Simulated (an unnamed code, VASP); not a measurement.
**Sr2Y in VASP and in the unnamed code**

```
CELL_PARAMETERS angstrom
0.00000 5.18567 5.18567
5.18567 0.00000 5.18567
5.18567 5.18567 0.00000
ATOMIC_POSITIONS crystal
Sr 0.62500 0.62500 0.62500
Sr 0.12500 0.62500 0.62500
Sr 0.62500 0.62500 0.12500
Sr 0.62500 0.12500 0.62500
Y 0.00000 0.00000 0.00000
Y 0.25000 0.25000 0.25000
```

Alike in both runs: functional r2SCAN; k mesh 4 × 4 × 4; occupations gaussian, width 0.1 eV; no spin polarisation.

The unnamed code relaxed the structure, and its values are those at the end. VASP's run is a single point on that final structure, the one shown.

```csv
,VASP,unnamed code
version,VASP 6.6.1,unnamed code
potentials or method,"VASP PAW PBE potentials, release 64 (Sr_sv, Y_sv)","scalar-relativistic, plane waves, PAW"
plane-wave cutoff (eV),520,500
valence electrons in the cell,62,62
```

|  | VASP | unnamed code | unnamed code less VASP |
| --- | --- | --- | --- |
| gap on the k mesh at the Fermi level (eV) | none | none | - |
| pressure (GPa) | 0.0 | 0.0 | -0.01 |

VASP's potentials were made for PBE, not for r2SCAN. A gap of «none» marks a metal or a gap that the smearing closes. With one functional, cell and mesh, what is left measures potentials, basis and numerics.

Cost of the runs:

- unnamed code: 82 s of wall time on 1 thread of an Arm Neoverse V1, started by `dft run input.yaml --threads 1 --pin off --max-ram 2560MiB --backend cpu --events-out ev --progress --plain --runs-dir out`.

Each run was timed once on a host shared with other jobs, which can slow it. The unnamed code's time covers its whole relaxation, of 6 steps. The unnamed code was a development build. These times show the scale of the cost.
